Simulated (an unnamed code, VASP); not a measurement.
## RbCl in VASP and in the unnamed code

INCAR

```
  PREC = Accurate
  ENCUT = 500
  EDIFF = 1E-7
  ISMEAR = -1
  SIGMA = 0.05
  LREAL = F
  LASPH = T
  NELM = 120
  ALGO = Normal
  ISIF = 3
  LWAVE = F
  LCHARG = F
  GGA = PE
  IBRION = 2
  NSW = 100
  EDIFFG = -0.005
  GGA_COMPAT = F
  NELMIN = 4
```

KPOINTS

```
Automatic mesh
0
Gamma
  10 10 10
```

File POSCAR:

```
RbCl
1.0
    0.0000000000      2.9102979194      2.9102979194
    2.9102979194      0.0000000000      2.9102979194
    2.9102979194      2.9102979194      0.0000000000
Rb Cl
1 1
Direct
    0.0000000000      0.0000000000      0.0000000000
    0.5000000000      0.5000000000      0.5000000000
```

Input for the unnamed code:

```yaml
crystal:
  lattice:
    - [0.0, 2.9102979194, 2.9102979194]
    - [2.9102979194, 0.0, 2.9102979194]
    - [2.9102979194, 2.9102979194, 0.0]
  atoms:
    - { symbol: Rb, position: [0.0, 0.0, 0.0] }
    - { symbol: Cl, position: [0.5, 0.5, 0.5] }
kpoints:
  mp_grid: { grid: [10, 10, 10] }
scf:
  occupations: { method: fermi_dirac, width: 0.05 }
hamiltonian:
  xc: pbe
  pseudopotentials: { kind: paw }
output:
  forces: true
  stress: true
relax:
  f_tol: 0.005
  max_steps: 80
  cell: {}
```

Alike in both runs: task relaxation of cell and atoms; functional PBE; k mesh 10 × 10 × 10; occupations fermi-dirac, width 0.05 eV; no spin polarisation.

```csv
,VASP,unnamed code
version,VASP 6.6.1,unnamed code
potentials or method,"VASP PAW PBE potentials, release 64 (Rb_sv, Cl)","PAW with the unnamed code's default frozen-core files, scalar-relativistic"
plane-wave cutoff (eV),500,420
valence electrons in the cell,16,16
```

|  | VASP | unnamed code | unnamed code less VASP |
| --- | --- | --- | --- |
| relaxed volume (Å³/atom) | 37.67 | 37.56 | -0.110 |
| relaxed length of the cell vector where the two differ most in proportion (Å) | 4.741 | 4.736 | -0.0046 |

Noted on VASP's run: the volume moved by over 15 %.

Cost of the runs:

- unnamed code: 15 s of wall time on 1 thread of an Arm Neoverse V1, started by `dft run input.yaml --threads 1 --pin off --max-ram 2048MiB --backend cpu --events-out ev --progress --plain --runs-dir out`.

Each time is that of a single run on a host shared with other jobs, which can slow it. The unnamed code's time covers its whole relaxation, of 9 steps. The unnamed code was a development build. These times show the scale of the cost.
